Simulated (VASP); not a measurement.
# MgSe (Imm2) in VASP: notebook

MgSe is run at these levels: LDA; tasks: single point.

Program: VASP 6.6.1. These are calculated values, not measurements. Logs are shortened: lines on timing, memory, paths and dates and some standing lists are left out, and cuts for length are marked.

### 1 The cell of the first run

It takes space group Imm2 (No. 44, orthorhombic). Conventional cell: a = 4.141 Å, b = 4.193 Å, c = 5.857 Å, α = 90.00°, β = 90.00°, γ = 90.00°. Mg (site symmetry mm2) has 4 Se at 2.54 to 2.55 Å within 3.4 Å. Within 3.4 Å of Se (site symmetry mm2) lie 4 Mg at 2.54 to 2.55 Å.

### 2 Single point, LDA (strained cell)

The input, INCAR:

```
SYSTEM = MgSe
  PREC = Accurate
  ENCUT = 600
  EDIFF = 1E-6
  ISMEAR = 0
  SIGMA = 0.02
  LREAL = .False.
  LASPH = .True.
  NELM = 120
  ALGO = Normal
  ISIF = 2
  LWAVE = .False.
  LCHARG = .True.
  LELF = .True.
  LVHAR = .True.
  NBANDS = 11
  GGA_COMPAT = .False.
```

The input, KPOINTS:

```
regular mesh
0
Gamma
  6 6 6
  0 0 0
```

The input, POSCAR:

```
MgSe
1.0
    0.0183483905      2.9467515142      2.9284031237
    2.9467515142      0.0183483905      2.9284031237
    2.9650999047      2.9650999047      0.0000000000
Mg Se
1 1
Direct
    0.0012279821      0.0012279821     -0.0012279821
    0.2487720179      0.2487720179      0.2512279821
```

Potentials or basis: VASP PAW LDA potentials, release 64 (Mg, Se).

On the command line:

```bash
$ cat potpaw_LDA.64/Mg/POTCAR potpaw_LDA.64/Se/POTCAR > POTCAR
$ mpirun -np 1 vasp_std > vasp.out
```

OUTCAR:

```text
SYSTEM = MgSe
   PREC = Accurate
   ENCUT = 600
   EDIFF = 1E-6
   ISMEAR = 0
   LREAL = .False.
   LASPH = .True.
   NELM = 120
   ISIF = 2

 ion  position               nearest neighbor table
   1  0.001  0.001  0.999-   2 2.54   2 2.54   2 2.55   2 2.55
   2  0.249  0.249  0.251-   1 2.54   1 2.54   1 2.55   1 2.55

  LATTYP: Found a body centered orthorhombic cell.
 ALAT       =     4.1413874136
 B/A-ratio  =     1.0125313283
 C/A-ratio  =     1.4142135624

  Lattice vectors:

 A1 = (   2.9467515142,   0.0183483905,  -2.9284031237)
 A2 = (  -2.9467515142,  -0.0183483905,  -2.9284031237)
 A3 = (   0.0183483905,   2.9467515142,   2.9284031237)

Analysis of symmetry for initial positions (statically):
=====================================================================
 Subroutine PRICEL returns:
 Original cell was already a primitive cell.

 Routine SETGRP: Setting up the symmetry group for a
 body centered orthorhombic supercell.

 Subroutine GETGRP returns: Found  4 space group operations
 (whereof  4 operations were pure point group operations)
 out of a pool of  8 trial point group operations.

The static configuration has the point symmetry C_2v.

Analysis of symmetry for dynamics (positions and initial velocities):
=====================================================================
 Subroutine PRICEL returns:
 Original cell was already a primitive cell.

 Routine SETGRP: Setting up the symmetry group for a
 body centered orthorhombic supercell.

 Subroutine GETGRP returns: Found  4 space group operations
 (whereof  4 operations were pure point group operations)
 out of a pool of  8 trial point group operations.

The dynamic configuration has the point symmetry C_2v.

 Subroutine INISYM returns: Found  4 space group operations
 (whereof  4 operations are pure point group operations),
 and found     1 'primitive' translations

----------------------------------------------------------------------------------------

                                     Primitive cell

  volume of cell :      50.8547

  direct lattice vectors                    reciprocal lattice vectors
     0.018348390  2.946751514  2.928403124    -0.170741520  0.170741520  0.170741520
     2.946751514  0.018348390  2.928403124     0.170741520 -0.170741520  0.170741520
     2.965099905  2.965099905  0.000000000     0.168628382  0.168628382 -0.170741520

  length of vectors
     4.154422463  4.154422463  4.193284499     0.295732987  0.295732987  0.293298021

  position of ions in fractional coordinates (direct lattice)
     0.001227982  0.001227982  0.998772018
     0.248772018  0.248772018  0.251227982

  ion indices of the primitive-cell ions
   primitive index   ion index
                 1           1
                 2           2

----------------------------------------------------------------------------------------

 KPOINTS: regular mesh

Automatic generation of k-mesh.
 Grid dimensions read from file:
 generate k-points for:    6    6    6

 Generating k-lattice:

  Cartesian coordinates                     Fractional coordinates (reciprocal lattice)
    -0.028456920  0.028456920  0.028456920     0.166666667  0.000000000  0.000000000
     0.028456920 -0.028456920  0.028456920     0.000000000  0.166666667  0.000000000
     0.028104730  0.028104730 -0.028456920    -0.000000000 -0.000000000  0.166666667

  Length of vectors
     0.049288831  0.049288831  0.048883004

  Shift w.r.t. Gamma in fractional coordinates (k-lattice)
     0.000000000  0.000000000  0.000000000

 Subroutine IBZKPT returns following result:
 ===========================================

 Found     46 irreducible k-points:

 Following reciprocal coordinates:
            Coordinates               Weight
  0.000000  0.000000  0.000000      1.000000
  0.166667 -0.000000  0.000000      4.000000
  0.333333  0.000000  0.000000      4.000000
  0.500000  0.000000  0.000000      2.000000
  0.166667  0.166667  0.000000      2.000000
  0.333333  0.166667  0.000000      4.000000
[... 16 lines left out ...]
 -0.166667  0.333333  0.166667      4.000000
  0.500000  0.500000  0.166667      4.000000
 [... further k-points ...]
   k-points           NKPTS =     46   k-points in BZ     NKDIM =     46   number of bands    NBANDS=     11
   number of dos      NEDOS =    301   number of ions     NIONS =      2
   total plane-waves  NPLWV =  46656
   dimension x,y,z NGX =    36 NGY =   36 NGZ =   36
   dimension x,y,z NGXF=    72 NGYF=   72 NGZF=   72
   ions per type =               1   1
   NGX,Y,Z   is equivalent  to a cutoff of  14.41, 14.41, 14.27 a.u.
   NGXF,Y,Z  is equivalent  to a cutoff of  28.81, 28.81, 28.54 a.u.
 SYSTEM =  MgSe
   PREC   = accura    normal or accurate (medium, high low for compatibility)
   ISTART =      0    job   : 0-new  1-cont  2-samecut
   ICHARG =      2    charge: 1-file 2-atom 10-const
   ISPIN  =      1    spin polarized calculation?
   LNONCOLLINEAR =      F non collinear calculations
   LSORBIT =      F    spin-orbit coupling
   LASPH  =      T    aspherical Exc in radial PAW
   ENCUT  =  600.0 eV  44.10 Ry    6.64 a.u.   8.30  8.30  8.38*2*pi/ulx,y,z
   NELM   =    120;   NELMIN=  2; NELMDL= -5     # of ELM steps
   EDIFF  = 0.1E-05   stopping-criterion for ELM
   LREAL  =      F    real-space projection
   EDIFFG = 0.1E-04   stopping-criterion for IOM
   NSW    =      0    number of steps for IOM
   IBRION =     -1    ionic relax: 0-MD 1-quasi-New 2-CG
   NFREE  =      0    steps in history (QN), initial steepest desc. (CG)
   ISIF   =      2    stress and relaxation
   ISYM   =      2    0-nonsym 1-usesym 2-fastsym
   POTIM  = 0.5000    time-step for ionic-motion
   TEBEG  =    0.0;   TEEND  =   0.0 temperature during run
   PSTRESS=    0.0 pullay stress
   NELECT =       8.0000    total number of electrons
   NUPDOWN=      -1.0000    fix difference up-down
   EMIN   =  10.00;   EMAX   =-10.00  energy-range for DOS
   EFERMI =   0.00;   METHOD = LEGACY
   ISMEAR =     0;   SIGMA  =   0.02  broadening in eV -4-tet -1-fermi 0-gaus
   EFERMI_NEDOS =   21; number of points for ismear=-14 and -15
   IALGO  =     38    algorithm
   IMIX   =      4    mixing-type and parameters
     AMIX     =   0.40;   BMIX     =  1.00
     AMIX_MAG =   1.60;   BMIX_MAG =  1.00
  volume/ion in A,a.u.               =      25.43       171.59
  Fermi-wavevector in a.u.,A,eV,Ry     =   0.883747  1.670039 10.626262  0.781008
  Thomas-Fermi vector in A             =   2.004554
   LORBIT       =      0    0 simple, 1 ext, 2 COOP (PROOUT), +10 PAW based schemes
   GGA     = CA    functional components
   LHFCALC =     F    Hartree Fock is set to
   AEXX    =    0.0000 exact exchange contribution
   IVDW    =     0    specifies the selected vdW correction
   LEPSILON=     F    determine dielectric tensor
   LRPA    =     F    only Hartree local field effects (RPA)
 non-spin polarized calculation
 Gauss-broadening in eV      SIGMA  =   0.02
  energy-cutoff  :      600.00
  volume of cell :       50.85
 maximum number of plane-waves:      1712
 NGX is ok and might be reduce to    36
   NGX = 17   NGY = 17   NGZ = 17

 number of electron       8.0000000 magnetization

 Free energy of the ion-electron system (eV)
  ---------------------------------------------------
  ext. energy  EPLUGINS =         0.00000000
  ---------------------------------------------------
  free energy    TOTEN  =        -8.46831064 eV

  energy without entropy =       -8.46831064  energy(sigma->0) =       -8.46831064

 E-fermi :   0.9720     XC(G=0):  -8.6412

 val. band max:        0.8086650343   @ k =   0.0000   0.0000   0.0000
 cond. band min:       3.3166143737   @ k =   0.0000   0.0000   0.0000
 fundamental gap:      2.5079493394
 Fermi energy:         0.9719999734

 k-point     1 :       0.0000    0.0000    0.0000
  band No.  band energies     occupation
      1     -10.9765      2.00000
      2       0.7309      2.00000
      3       0.7857      2.00000
      4       0.8087      2.00000
      5       3.3166      0.00000
      6       7.7640      0.00000
      7       7.8461      0.00000
      8       7.9195      0.00000
      9      11.0440      0.00000
     10      11.1484      0.00000
     11      12.3737      0.00000

 k-point     2 :       0.1667   -0.0000    0.0000
  band No.  band energies     occupation
      1     -10.8389      2.00000
      2      -0.4603      2.00000
      3       0.6210      2.00000
      4       0.6842      2.00000
      5       4.4343      0.00000
      6       7.6927      0.00000
      7       8.0299      0.00000
      8       8.1366      0.00000
      9      10.2862      0.00000
     10      10.3958      0.00000
     11      12.0366      0.00000

 k-point     3 :       0.3333    0.0000    0.0000
  band No.  band energies     occupation
      1     -10.5338      2.00000
      2      -1.9821      2.00000
      3       0.4254      2.00000
      4       0.4894      2.00000
      5       4.9521      0.00000
      6       7.8109      0.00000
      7       7.9214      0.00000
      8       8.4672      0.00000
      9      11.1871      0.00000
     10      11.2923      0.00000
     11      11.4179      0.00000
[... 267 lines left out ...]
 k-point    23 :      -0.1667    0.3333    0.1667
  band No.  band energies     occupation
      1     -10.3287      2.00000
      2      -1.9310      2.00000
      3      -0.6873      2.00000
      4      -0.0530      2.00000
      5       5.8385      0.00000
      6       6.9722      0.00000
      7       7.4476      0.00000
      8       9.9051      0.00000
      9      10.7366      0.00000
     10      13.1732      0.00000
     11      14.6468      0.00000

 k-point    24 :       0.5000    0.5000    0.1667
  band No.  band energies     occupation
      1     -10.2244      2.00000
      2      -2.1018      2.00000
      3      -0.8107      2.00000
      4      -0.1939      2.00000
      5       4.7168      0.00000
      6       6.3101      0.00000
      7       9.5816      0.00000
      8      10.4506      0.00000
      9      11.7098      0.00000
     10      13.7797      0.00000
     11      14.7431      0.00000

 [... further k-points ...]

------------------------ aborting loop because EDIFF is reached ----------------------------------------

  FORCE on cell =-STRESS in cart. coord.  units (eV):
  Direction    XX          YY          ZZ          XY          YZ          ZX
  --------------------------------------------------------------------------------------
  -------------------------------------------------------------------------------------
  Total       -0.1352419     -0.1352419     -0.1031069     -0.0930537      0.0000000      0.0000000
  in kB       -4.2607950     -4.2607950     -3.2483829     -2.9316581      0.0000000      0.0000000
  external PRESSURE =      -3.9233243 kB  Pullay stress =       0.0000000 kB

 VOLUME and BASIS-vectors are now :
 -----------------------------------------------------------------------------
  energy-cutoff  :      600.00
  volume of cell :       50.85
      direct lattice vectors                 reciprocal lattice vectors
     0.018348390  2.946751514  2.928403124    -0.170741520  0.170741520  0.170741520
     2.946751514  0.018348390  2.928403124     0.170741520 -0.170741520  0.170741520
     2.965099905  2.965099905  0.000000000     0.168628382  0.168628382 -0.170741520

 POSITION                                       TOTAL-FORCE (eV/Angst)
 -----------------------------------------------------------------------------------
      2.96510      2.96510      0.00719        -0.000000     -0.000000      0.001160
      1.48255      1.48255      1.45701         0.000000      0.000000     -0.001160
 -----------------------------------------------------------------------------------
    total drift:                                0.000000      0.000000     -0.000076

  FREE ENERGIE OF THE ION-ELECTRON SYSTEM (eV)
  ---------------------------------------------------
  free  energy   TOTEN  =        -8.4683106422 eV

  energy  without entropy=       -8.4683106422  energy(sigma->0) =       -8.46831064
```

Run time: 19 s. Hardware: 1 thread of AMD EPYC 9R45 (Zen 5), shared host; peak memory 0.16 GiB.

What came out:

| Property | Result |
| --- | --- |
| Free energy | -8.4683 eV |
| Pressure | -0.4 GPa |
| Band gap on the k mesh | 2.51 eV |

Levels at points of the mesh, in eV from the valence-band top:
```csv
k point,band 2,band 3,band 4,band 5,band 6,band 7
"(0.00, 0.00, 0.00)",-0.08,-0.02,0.00,2.51,6.96,7.04
"(0.50, 0.00, 0.00)",-3.40,-0.47,-0.41,4.07,6.73,6.84
"(0.50, 0.50, 0.00)",-3.10,-1.28,-1.17,3.18,4.71,10.79
"(0.00, 0.00, 0.50)",-3.43,-0.40,-0.40,4.12,6.85,6.85
"(0.50, 0.00, 0.50)",-3.13,-1.20,-1.19,3.20,4.75,10.71
```

Caveat: the cell differs from its parent crystal (strained cell).

### 3 Single point, LDA (strained cell)

The input, INCAR:

```
ALGO = Normal
EDIFF = 1E-6
ENCUT = 600
GGA_COMPAT = F
ISIF = 2
ISMEAR = 0
LASPH = T
LCHARG = T
LELF = T
LREAL = F
LVHAR = T
LWAVE = F
NBANDS = 11
NELM = 120
PREC = Accurate
SIGMA = 0.02
```

The input, KPOINTS:

```
k-points
0
Gamma
  6 6 6
```

The input, POSCAR:

```
MgSe
1.0
    0.0182140299      2.9468858748      2.9249803065
    2.9468858748      0.0182140299      2.9249803065
    2.9650999047      2.9650999047      0.0000000000
Mg Se
1 1
Direct
    0.0012279821      0.0012279821     -0.0012279821
    0.2487720179      0.2487720179      0.2512279821
```

Potentials or basis: VASP PAW LDA potentials, release 64 (Mg, Se).

On the command line:

```bash
$ cat potpaw_LDA.64/Mg/POTCAR potpaw_LDA.64/Se/POTCAR > POTCAR
$ mpirun -np 1 vasp_std > vasp.out
```

Run time: 20 s. Hardware: 1 thread of AMD EPYC 9R45 (Zen 5), shared host; peak memory 0.16 GiB.

Results (log left out):

```yaml
Free_energy: -8.4684 eV
Pressure: -0.3 GPa
Band_gap_on_the_k_mesh: 2.51 eV
```

Stress tensor (GPa, compression positive):
```
-0.38 -0.29  0.00
-0.29 -0.38  0.00
 0.00  0.00 -0.26
```

Levels at points of the mesh, in eV from the valence-band top:
| k point | band 1 | band 2 | band 3 | band 4 | band 5 | band 6 | band 7 | band 8 |
| --- | --- | --- | --- | --- | --- | --- | --- | --- |
| (0.00, 0.00, 0.00) | -11.79 | -0.08 | -0.02 | 0.00 | 2.51 | 6.96 | 7.04 | 7.11 |
| (0.50, 0.00, 0.00) | -11.17 | -3.41 | -0.47 | -0.40 | 4.07 | 6.73 | 6.85 | 8.08 |
| (0.50, 0.50, 0.00) | -10.97 | -3.10 | -1.28 | -1.17 | 3.18 | 4.70 | 10.81 | 11.24 |
| (0.00, 0.00, 0.50) | -11.19 | -3.43 | -0.40 | -0.39 | 4.13 | 6.85 | 6.86 | 8.09 |
| (0.50, 0.00, 0.50) | -10.99 | -3.14 | -1.19 | -1.19 | 3.20 | 4.76 | 10.71 | 11.22 |

Caveat: the cell differs from its parent crystal (strained cell).

### 4 Single point, LDA (strained cell)

The input, INCAR:

```
  PREC = Accurate
  ENCUT = 600
  EDIFF = 1E-6
  ISMEAR = 0
  SIGMA = 0.02
  LREAL = F
  LASPH = T
  NELM = 120
  ALGO = Normal
  ISIF = 2
  LWAVE = F
  LCHARG = F
  GGA = CA
  NBANDS = 11
  GGA_COMPAT = F
```

The input, KPOINTS:

```
Automatic mesh
0
Gamma
  6 6 6
```

The input, POSCAR:

```
MgSe
1.0
    0.0166737490      2.9484261558      2.9191105988
    2.9484261558      0.0166737490      2.9191105988
    2.9650999047      2.9650999047     -0.0000000001
Mg Se
1 1
Direct
    0.0011631319      0.0011631319     -0.0011631319
    0.2488368681      0.2488368681      0.2511631319
```

On the command line:

```bash
$ cat potpaw_LDA.64/Mg/POTCAR potpaw_LDA.64/Se/POTCAR > POTCAR
$ mpirun -np 1 vasp_std > vasp.out
```

Wall time 19 s (1 thread of AMD EPYC 9R45 (Zen 5), shared host); peak memory 0.16 GiB.

The run converged. Its results:

```
Free energy            : -8.4685 eV
Pressure               : -0.3 GPa
Band gap on the k mesh : 2.52 eV
```

Stress tensor (GPa, compression positive):
```
-0.35 -0.26  0.00
-0.26 -0.35  0.00
 0.00  0.00 -0.18
```

Levels at points of the mesh, in eV from the valence-band top:
| k point | band 2 | band 3 | band 4 | band 5 | band 6 | band 7 |
| --- | --- | --- | --- | --- | --- | --- |
| (0.00, 0.00, 0.00) | -0.07 | -0.01 | 0.00 | 2.52 | 6.97 | 7.05 |
| (0.50, 0.00, 0.00) | -3.41 | -0.47 | -0.39 | 4.08 | 6.73 | 6.87 |
| (0.50, 0.50, 0.00) | -3.09 | -1.28 | -1.18 | 3.18 | 4.70 | 10.85 |
| (0.00, 0.00, 0.50) | -3.43 | -0.40 | -0.38 | 4.14 | 6.84 | 6.88 |
| (0.50, 0.00, 0.50) | -3.14 | -1.19 | -1.18 | 3.21 | 4.77 | 10.72 |

Caveat: the cell differs from its parent crystal (strained cell).

### 5 Summary

```tsv
cell	gap on the mesh (eV)	pressure (GPa)
a = 4.154, b = 4.154, c = 4.193 Å, angles 59.7, 59.7, 59.8°, 2 atoms	2.51	-0.4
a = 4.152, b = 4.152, c = 4.193 Å, angles 59.7, 59.7, 59.8°, 2 atoms	2.51	-0.3
a = 4.149, b = 4.149, c = 4.193 Å, angles 59.6, 59.6, 60.0°, 2 atoms	2.52	-0.3
```

Alike in all rows: task single point; level LDA; potentials or basis VASP PAW LDA potentials, release 64 (Mg, Se); no spin polarisation; k mesh 6 × 6 × 6; cutoff (eV) 600; smearing gaussian 0.02 eV.

Absolute energies hang on the potentials; compare differences alone.
